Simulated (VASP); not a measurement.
# Si2H10O in VASP: notebook

The runs below take Si2H10O through single point, relaxation of the atoms, with PBEsol.

Everything below comes from runs of VASP 6.6.1. Logs are shortened: lines on timing, memory, paths and dates and some standing lists are left out, and cuts for length are marked.

**1. The cell of the first run**

The cell holds an amorphous packing of atoms, 39 atoms: a = 8.627 Å, b = 8.627 Å, c = 8.627 Å, α = 90.00°, β = 90.00°, γ = 90.00°.

**2. Single point, PBEsol**

Contents of INCAR:

```
  ALGO = Normal
  EDIFF = 1E-6
  ENCUT = 520
  GGA = PS
  ISIF = 2
  ISMEAR = -1
  LASPH = T
  LCHARG = T
  LELF = T
  LREAL = Auto
  LVHAR = T
  LWAVE = F
  NBANDS = 61
  NELM = 100
  PREC = Accurate
  SIGMA = 0.05
```

Contents of KPOINTS:

```
k-points
0
Gamma
  1 1 1
```

Contents of POSCAR:

```
Si2H10O
1.0
    8.6267060000      0.0000000000      0.0000000000
    0.0000000000      8.6267060000      0.0000000000
    0.0000000000      0.0000000000      8.6267060000
O H Si
3 30 6
Direct
    0.5474975037      0.7602438289      0.0778164922
    0.6941815335      0.3515826319      0.2069967378
    0.8117582771      0.8429057395      0.2316643224
    0.4593062520      0.7045562930      0.0506334631
    0.5490855954      0.8518083264      0.0164025527
    0.7441658496      0.3383794463      0.3150217476
    0.7267779846      0.4672930780      0.1957757689
    0.7597221929      0.7737368122      0.3031052640
    0.8476236468      0.9162013867      0.3100024505
    0.4134022882      0.5907469201      0.6790424990
    0.4375250530      0.3356089798      0.8860971963
    0.5963921803      0.3107675166      0.6522651867
    0.6268441280      0.4997388343      0.8453748163
    0.4821539067     -0.0735274855      0.4416401811
    0.7043708224      0.0513289777      0.5941433497
    0.5104729430      0.1982912134      0.5132665933
    0.5165123281     -0.0762631762      0.7137486777
    0.0930598539      1.1726723966      0.1627156414
    0.2572013002      1.0096089979      0.3320270796
    0.2789709073      0.9323025498      0.0548181426
    0.4081743368      1.1603965639      0.2143923764
   -0.0062364476      0.1116648695      0.6056425245
    0.1589598625      0.3216291363      0.7260824699
    0.1434151112      0.2992567499      0.4771925692
   -0.0997020184      0.3839472448      0.6210829487
    1.0952036617      0.6708006509      0.8792927451
    0.8474613601      0.7524772491      0.9642382620
    1.0689711693      0.9412283205      0.8918351918
    0.9282106055      0.7509703008      0.6987023784
    0.4993447093      0.4907551040      0.2513357938
    0.3099328991      0.5564116825      0.4513773855
    0.5960328311      0.6647148981      0.4186881992
    0.3643685087      0.7671873830      0.2432562324
    0.5035641646      0.4413387914      0.7469826838
    0.5382935271      0.0274148673      0.5740429777
    0.2563666827      1.0760538263      0.1827580539
    0.0233345149      0.2852421307      0.6154608723
    0.9763286242      0.7896872804      0.8574188108
    0.4242754998      0.6152058503      0.3443840557
```

Potentials or basis: VASP PAW PBE potentials, release 64 (O, H, Si).

Started as:

```console
cat potpaw_PBE.64/O/POTCAR potpaw_PBE.64/H/POTCAR potpaw_PBE.64/Si/POTCAR > POTCAR
mpirun -np 1 vasp_gam > vasp.out
```

OUTCAR:

```text
EDIFF = 1E-6
   ENCUT = 520
   GGA = PS
   ISIF = 2
   ISMEAR = -1
   LASPH = T
   LREAL = Auto
   NELM = 100
   PREC = Accurate

 ion  position               nearest neighbor table
   1  0.547  0.760  0.078-   4 0.93   5 0.95
   2  0.694  0.352  0.207-   6 1.03   7 1.04
   3  0.812  0.843  0.232-   8 0.97   9 0.98
   4  0.459  0.705  0.051-   1 0.93
   5  0.549  0.852  0.016-   1 0.95
   6  0.744  0.338  0.315-   2 1.03
   7  0.727  0.467  0.196-   2 1.04
   8  0.760  0.774  0.303-   3 0.97
   9  0.848  0.916  0.310-   3 0.98
[... 22 lines left out ...]
  32  0.596  0.665  0.419-  39 1.67
  33  0.364  0.767  0.243-  39 1.66
  34  0.504  0.441  0.747-  13 1.45  12 1.61  11 1.61  10 1.62
  35  0.538  0.027  0.574-  15 1.46  17 1.51  14 1.52  16 1.58
  36  0.256  0.076  0.183-  19 1.41  21 1.52  18 1.65  20 1.67
  37  0.023  0.285  0.615-  25 1.36  22 1.52  23 1.54  24 1.58
  38  0.976  0.790  0.857-  26 1.46  29 1.47  27 1.48  28 1.56
  39  0.424  0.615  0.344-  31 1.44  30 1.49  33 1.66  32 1.67

  LATTYP: Found a simple cubic cell.
 ALAT       =     8.6267060000

  Lattice vectors:

 A1 = (   8.6267060000,   0.0000000000,   0.0000000000)
 A2 = (   0.0000000000,   8.6267060000,   0.0000000000)
 A3 = (   0.0000000000,   0.0000000000,   8.6267060000)

Analysis of symmetry for initial positions (statically):
=====================================================================
 Subroutine PRICEL returns:
 Original cell was already a primitive cell.

 Routine SETGRP: Setting up the symmetry group for a
 simple cubic supercell.

 Subroutine GETGRP returns: Found  1 space group operations
 (whereof  1 operations were pure point group operations)
 out of a pool of 48 trial point group operations.

The static configuration has the point symmetry C_1 .

Analysis of symmetry for dynamics (positions and initial velocities):
=====================================================================
 Subroutine PRICEL returns:
 Original cell was already a primitive cell.

 Routine SETGRP: Setting up the symmetry group for a
 simple cubic supercell.

 Subroutine GETGRP returns: Found  1 space group operations
 (whereof  1 operations were pure point group operations)
 out of a pool of 48 trial point group operations.

The dynamic configuration has the point symmetry C_1 .

 Subroutine INISYM returns: Found  1 space group operations
 (whereof  1 operations are pure point group operations),
 and found     1 'primitive' translations

----------------------------------------------------------------------------------------

                                     Primitive cell

  volume of cell :     641.9999

  direct lattice vectors                    reciprocal lattice vectors
     8.626706000  0.000000000  0.000000000     0.115919101  0.000000000  0.000000000
     0.000000000  8.626706000  0.000000000     0.000000000  0.115919101  0.000000000
     0.000000000  0.000000000  8.626706000     0.000000000  0.000000000  0.115919101

  length of vectors
     8.626706000  8.626706000  8.626706000     0.115919101  0.115919101  0.115919101

  position of ions in fractional coordinates (direct lattice)
     0.547497504  0.760243829  0.077816492
     0.694181534  0.351582632  0.206996738
     0.811758277  0.842905739  0.231664322
     0.459306252  0.704556293  0.050633463
     0.549085595  0.851808326  0.016402553
     0.744165850  0.338379446  0.315021748
[... 31 lines left out ...]
     0.976328624  0.789687280  0.857418811
     0.424275500  0.615205850  0.344384056

  ion indices of the primitive-cell ions
   primitive index   ion index
                 1           1
                 2           2
                 3           3
                 4           4
                 5           5
                 6           6
[... 31 lines left out ...]
                38          38
                39          39

----------------------------------------------------------------------------------------

 KPOINTS: k-points

Automatic generation of k-mesh.
 Grid dimensions read from file:
[... 44 lines left out ...]
[... 5 lines left out ...]
   TEBEG  =    0.0;   TEEND  =   0.0 temperature during run
   PSTRESS=    0.0 pullay stress
   NELECT =      72.0000    total number of electrons
   NUPDOWN=      -1.0000    fix difference up-down
   EMIN   =  10.00;   EMAX   =-10.00  energy-range for DOS
   EFERMI =   0.00;   METHOD = LEGACY
   ISMEAR =    -1;   SIGMA  =   0.05  broadening in eV -4-tet -1-fermi 0-gaus
   EFERMI_NEDOS =   21; number of points for ismear=-14 and -15
   IALGO  =     38    algorithm
   IMIX   =      4    mixing-type and parameters
     AMIX     =   0.40;   BMIX     =  1.00
     AMIX_MAG =   1.60;   BMIX_MAG =  1.00
  volume/ion in A,a.u.               =      16.46       111.09
  Fermi-wavevector in a.u.,A,eV,Ry     =   0.789479  1.491899  8.480203  0.623277
  Thomas-Fermi vector in A             =   1.894629
   LORBIT       =      0    0 simple, 1 ext, 2 COOP (PROOUT), +10 PAW based schemes
   GGA     = PS    functional components
   LHFCALC =     F    Hartree Fock is set to
   AEXX    =    0.0000 exact exchange contribution
   IVDW    =     0    specifies the selected vdW correction
   LEPSILON=     F    determine dielectric tensor
   LRPA    =     F    only Hartree local field effects (RPA)
 non-spin polarized calculation
  energy-cutoff  :      520.00
  volume of cell :      642.00
 maximum number of plane-waves:      8635
   NGX = 33   NGY = 33   NGZ = 33

 number of electron      71.9999986 magnetization

 Free energy of the ion-electron system (eV)
  ---------------------------------------------------
  ext. energy  EPLUGINS =         0.00000000
  ---------------------------------------------------
  free energy    TOTEN  =      -150.33546311 eV

  energy without entropy =     -150.33546311  energy(sigma->0) =     -150.33546311

 E-fermi :  -2.3177     XC(G=0):  -5.7131

 val. band max:       -3.5707435901   @ k =   0.0000   0.0000   0.0000
 cond. band min:       0.6084512462   @ k =   0.0000   0.0000   0.0000
 fundamental gap:      4.1791948363
 Fermi energy:        -2.3176525452

 k-point     1 :       0.0000    0.0000    0.0000
  band No.  band energies     occupation
      1     -22.6165      2.00000
      2     -22.1025      2.00000
      3     -21.7880      2.00000
      4     -11.0189      2.00000
      5     -10.8358      2.00000
      6     -10.6644      2.00000
[... 40 lines left out ...]
     47       2.7560      0.00000
     48       2.9294      0.00000
 [bands above 48 left out]

------------------------ aborting loop because EDIFF is reached ----------------------------------------

  FORCE on cell =-STRESS in cart. coord.  units (eV):
  Direction    XX          YY          ZZ          XY          YZ          ZX
  --------------------------------------------------------------------------------------
  -------------------------------------------------------------------------------------
  Total       -1.1449780     -6.9660257      0.8075593      2.1853374      0.9029225     -2.8289252
  in kB       -2.8574111    -17.3844383      2.0153478      5.4537357      2.2533367     -7.0598756
  external PRESSURE =      -6.0755005 kB  Pullay stress =       0.0000000 kB

 VOLUME and BASIS-vectors are now :
 -----------------------------------------------------------------------------
  energy-cutoff  :      520.00
  volume of cell :      642.00
      direct lattice vectors                 reciprocal lattice vectors
     8.626706000  0.000000000  0.000000000     0.115919101  0.000000000  0.000000000
     0.000000000  8.626706000  0.000000000     0.000000000  0.115919101  0.000000000
     0.000000000  0.000000000  8.626706000     0.000000000  0.000000000  0.115919101

 POSITION                                       TOTAL-FORCE (eV/Angst)
 -----------------------------------------------------------------------------------
      4.72310      6.55840      0.67130         2.314306      0.137975      0.783199
      5.98850      3.03300      1.78570         2.150729      2.240175      2.051837
      7.00280      7.27150      1.99850         0.461013      0.457734      0.596865
      3.96230      6.07800      0.43680        -2.052358     -1.191182     -0.842770
      4.73680      7.34830      0.14150         0.128745      1.003754     -0.642362
      6.41970      2.91910      2.71760        -1.007793     -0.266194     -1.843681
[... 31 lines left out ...]
      8.42250      6.81240      7.39670         0.656600      0.387748      0.543320
      3.66010      5.30720      2.97090         1.983938      2.318082     -1.107796
 -----------------------------------------------------------------------------------
    total drift:                                0.001939      0.003463      0.014305

  FREE ENERGIE OF THE ION-ELECTRON SYSTEM (eV)
  ---------------------------------------------------
  free  energy   TOTEN  =      -150.3354631065 eV

  energy  without entropy=     -150.3354631065  energy(sigma->0) =     -150.33546311
```

It took 64 s on 1 thread of AMD EPYC 9R45 (Zen 5), shared host; peak memory 0.49 GiB.

What came out:

```
Free energy            : -150.3355 eV
Pressure               : -0.6 GPa
Largest force          : 5.424 eV/Å
Band gap on the k mesh : 4.18 eV
```

Forces in eV/Å, atoms in the order of the input:
```
O    2.314  0.138  0.783
O    2.151  2.240  2.052
O    0.461  0.458  0.597
H   -2.052 -1.191 -0.843
H    0.129  1.004 -0.642
H   -1.008 -0.266 -1.844
H   -0.815 -2.146 -0.342
H   -0.724 -0.738 -0.122
H    0.368  0.470 -0.303
H    0.572 -1.668  0.528
H   -0.272  0.834 -1.306
H   -0.931  1.685  0.363
H    0.787  0.764  0.286
H    0.444  0.122  0.221
H    1.055 -0.245 -0.307
H   -0.755 -1.395  0.798
H   -0.748  0.746  0.283
H    1.742 -0.791 -0.046
H   -0.602 -1.046  1.570
H   -0.321  1.697  1.211
H   -0.404  0.291 -0.786
H   -0.289  0.485  0.336
H   -0.955 -0.157  0.245
H   -1.221  0.260  0.241
H   -2.302  1.788 -0.009
H    0.562 -0.553  0.270
H   -0.171  0.247  0.113
H   -0.864 -0.593 -0.429
H   -0.209  0.443 -0.664
H   -0.707 -0.187 -0.326
H   -0.551 -0.257  0.686
H   -1.774 -0.228 -0.188
H    0.240 -1.756  1.451
Si   0.134 -0.977  0.951
Si  -0.186  0.155 -1.436
Si  -0.544  0.028 -1.972
Si   4.805 -2.365 -0.855
Si   0.657  0.388  0.543
Si   1.984  2.318 -1.108
```

Levels at points of the mesh, in eV from the valence-band top:
| k point | band 33 | band 34 | band 35 | band 36 | band 37 | band 38 | band 39 | band 40 |
| --- | --- | --- | --- | --- | --- | --- | --- | --- |
| (0.00, 0.00, 0.00) | -0.46 | -0.36 | -0.06 | 0.00 | 4.18 | 4.56 | 4.83 | 5.20 |

Caveat: the k points lie up to 0.73 Å⁻¹ apart; the PAW data sets were made with another functional, which shifts forces and pressure a little.

**3. Relaxation of the atoms, PBEsol**

Contents of INCAR:

```
PREC = Accurate ; ENCUT = 520
EDIFF = 1E-7 ; ISMEAR = -1
SIGMA = 0.05 ; LREAL = Auto
LASPH = T ; NELM = 100
ALGO = Normal ; ISIF = 2
LWAVE = F ; LCHARG = F
GGA = PS ; IBRION = 2
NSW = 35 ; EDIFFG = -0.3
```

Contents of KPOINTS:

```
Automatic mesh
0
Gamma
  1 1 1
```

Contents of POSCAR:

```
Si2H10O
1.0
    8.6267060000      0.0000000000      0.0000000000
    0.0000000000      8.6267060000      0.0000000000
    0.0000000000      0.0000000000      8.6267060000
O H Si
3 30 6
Direct
    0.8156466000      0.6116155000      0.0818031000
    0.6833423000      0.2541072000      0.2545403000
    0.9188396000      0.6686274000      0.5673771000
    0.9160368000      0.6335326000      0.1270488000
    0.8390276000      0.5439864000     -0.0047148000
    0.7454274000      0.2874954000      0.3419266000
    0.7546996000      0.1942978000      0.1917973000
    0.8969706000      0.6694741000      0.4572556000
    0.8281137000      0.6204732000      0.6127169000
    0.6282283000      0.4754691000      0.6430071000
    0.5080670000      0.4434431000      0.8946577000
    0.4982041000      0.6922393000      0.7650597000
    0.3484816000      0.4764089000      0.6661009000
    0.5625434000      0.2184675000      0.5283389000
    0.3262203000      0.0690178000      0.5530082000
    0.3408934000      0.2787182000      0.3669898000
    0.4858856000      0.0422968000      0.3236932000
    0.2751078000      1.0653816000      0.1450338000
    0.5109889000      0.9261983000      0.0835477000
    0.2776164000      0.8794864000     -0.0652734000
    0.4144959000      1.1231247000     -0.0916709000
    0.1745484000      0.3070650000      0.8297220000
   -0.0844816000      0.2598987000      0.9270422000
   -0.0479024000      0.3534384000      0.6649264000
    0.0250035000      0.0907104000      0.7316433000
    1.0762670000      1.0290753000      0.9936595000
    0.9201743000      0.8338035000      1.1213170000
    0.8483709000      0.9261358000      0.8661476000
    1.0760403000      0.7651037000      0.8982060000
    0.3710242000      0.5928073000      0.0917563000
    0.2499031000      0.3682988000      0.2088803000
    0.1062210000      0.6081100000      0.1836124000
    0.1670965000      0.4562689000     -0.0444904000
    0.4957452000      0.5218901000      0.7422063000
    0.4288857000      0.1521251000      0.4430075000
    0.3695522000      0.9985477000      0.0179093000
    0.0167920000      0.2527781000      0.7883335000
    0.9802131000      0.8885296000      0.9698325000
    0.2235612000      0.5063712000      0.1099396000
```

Potentials or basis: VASP PAW PBE potentials, release 64 (O, H, Si).

Started as:

```console
cat potpaw_PBE.64/O/POTCAR potpaw_PBE.64/H/POTCAR potpaw_PBE.64/Si/POTCAR > POTCAR
mpirun -np 1 vasp_gam > vasp.out
```

Run time: 17 min. Hardware: 1 thread of AMD EPYC 9R45 (Zen 5), shared host; peak memory 0.58 GiB.

Results (log left out):

```yaml
Free_energy: -154.7346 eV
Energy_gained_by_relaxing: 21.4 meV/atom
Ionic_steps: 23
Pressure_after_relaxing: -0.1 GPa
Largest_force_after_relaxing: 0.270 eV/Å
Band_gap_on_the_k_mesh: 5.05 eV
```

Forces on the atoms (eV/Å):
```
O    0.097  0.064 -0.112
O    0.107  0.018  0.177
O   -0.025 -0.008  0.062
H    0.030 -0.024 -0.004
H   -0.091 -0.017  0.099
H   -0.101  0.048 -0.091
H   -0.017 -0.129 -0.073
H   -0.016  0.041 -0.099
H   -0.007  0.013  0.012
H   -0.071  0.050  0.054
H   -0.004  0.067 -0.131
H    0.009 -0.120 -0.007
H    0.170  0.043  0.051
H   -0.127 -0.059 -0.014
H    0.026  0.065 -0.006
H    0.125 -0.208  0.120
H   -0.014  0.026  0.083
H    0.024 -0.102 -0.080
H   -0.064  0.035 -0.046
H    0.071  0.160  0.064
H   -0.015 -0.114  0.057
H   -0.204 -0.037 -0.059
H    0.009  0.039 -0.068
H    0.187  0.030 -0.017
H   -0.028  0.152  0.067
H   -0.070 -0.172  0.087
H   -0.053  0.011 -0.057
H   -0.088  0.111  0.119
H    0.099 -0.020  0.071
H   -0.022 -0.002 -0.008
H   -0.045  0.054 -0.084
H   -0.054 -0.049 -0.084
H    0.041  0.066  0.171
Si  -0.030  0.011  0.002
Si   0.100  0.094 -0.007
Si   0.073  0.024  0.019
Si  -0.105 -0.017 -0.155
Si   0.030 -0.131 -0.147
Si   0.054 -0.010  0.034
```

Stress tensor (GPa, compression positive):
```
-0.12 -0.09 -0.03
-0.09  0.02 -0.25
-0.03 -0.25 -0.11
```

The path:
```
step  energy change (eV)  largest force (eV/Å)  pressure (GPa)
   1              0.0000                0.8625            1.63
   2             -0.0388                1.8819            0.62
   3             -0.0642                1.1034            1.01
   4             -0.1438                0.5200            0.78
   5             -0.1806                1.1109            0.50
   6             -0.2386                0.5380            0.38
   7             -0.2754                1.6536            0.19
   8             -0.3196                1.1076            0.08
   9             -0.3683                0.6080           -0.18
  10             -0.4053                0.5255           -0.07
  11             -0.4858                0.3568            0.30
  12             -0.5117                0.8260            1.05
  13             -0.5231                0.6208            0.78
  14             -0.5580                0.3359            0.74
  15             -0.5598                0.4905            0.74
  16             -0.5990                0.4426            0.70
  17             -0.6496                1.0742            0.57
  18             -0.6716                0.8593            0.54
  19             -0.7209                0.8533            0.47
  20             -0.7436                1.1438            0.31
  21             -0.7474                0.8520            0.36
  22             -0.7942                0.6175            0.22
  23             -0.8345                0.2703           -0.07
```

Final structure:
```cif
data_structure
_symmetry_space_group_name_H-M 'P 1'
_symmetry_Int_Tables_number 1
_cell_length_a 8.6267
_cell_length_b 8.6267
_cell_length_c 8.6267
_cell_angle_alpha 90.000
_cell_angle_beta 90.000
_cell_angle_gamma 90.000
_cell_volume 642.00
loop_
_atom_site_label
_atom_site_type_symbol
_atom_site_fract_x
_atom_site_fract_y
_atom_site_fract_z
_atom_site_occupancy
O1 O 0.80149 0.58726 0.06193 1
O2 O 0.69236 0.26981 0.24100 1
O3 O 0.91473 0.66448 0.56667 1
H1 H 0.89974 0.60746 0.11466 1
H2 H 0.82372 0.49619 0.99818 1
H3 H 0.75087 0.29261 0.33533 1
H4 H 0.75349 0.18949 0.19068 1
H5 H 0.89410 0.67521 0.45644 1
H6 H 0.81849 0.62199 0.60863 1
H7 H 0.63674 0.48648 0.64023 1
H8 H 0.51580 0.43850 0.89151 1
H9 H 0.49770 0.69693 0.76977 1
H10 H 0.35325 0.47710 0.65931 1
H11 H 0.56657 0.20567 0.55665 1
H12 H 0.31884 0.06753 0.56863 1
H13 H 0.35724 0.27120 0.37480 1
H14 H 0.49584 0.01994 0.35449 1
H15 H 0.28424 0.05157 0.14221 1
H16 H 0.53746 0.93675 0.08888 1
H17 H 0.31675 0.86870 0.92494 1
H18 H 0.42720 0.13169 0.91279 1
H19 H 0.18125 0.27148 0.80161 1
H20 H 0.91739 0.26069 0.90742 1
H21 H 0.95212 0.36356 0.65080 1
H22 H 0.99303 0.08708 0.69173 1
H23 H 0.05461 0.04373 0.96560 1
H24 H 0.92744 0.87424 0.14709 1
H25 H 0.81510 0.91473 0.88299 1
H26 H 0.04830 0.76670 0.91113 1
H27 H 0.37781 0.61032 0.11370 1
H28 H 0.24485 0.37541 0.20307 1
H29 H 0.11547 0.62554 0.21268 1
H30 H 0.16389 0.50119 0.95976 1
Si1 Si 0.49940 0.52539 0.74135 1
Si2 Si 0.43492 0.14132 0.46176 1
Si3 Si 0.39134 0.99655 0.01673 1
Si4 Si 0.01332 0.24499 0.76263 1
Si5 Si 0.95870 0.89845 0.97747 1
Si6 Si 0.22630 0.52693 0.12062 1
```

Levels at points of the mesh, in eV from the valence-band top:
```
           k point  band 34  band 35  band 36  band 37  band 38  band 39
(0.00, 0.00, 0.00)    -0.43    -0.13     0.00     5.05     5.56     5.78
```

Caveat: the k points lie up to 0.73 Å⁻¹ apart; the PAW data sets were made with another functional, which shifts forces and pressure a little; the relaxation stopped at a loose force limit of 0.3 eV/Å, so its end isn't a converged minimum.
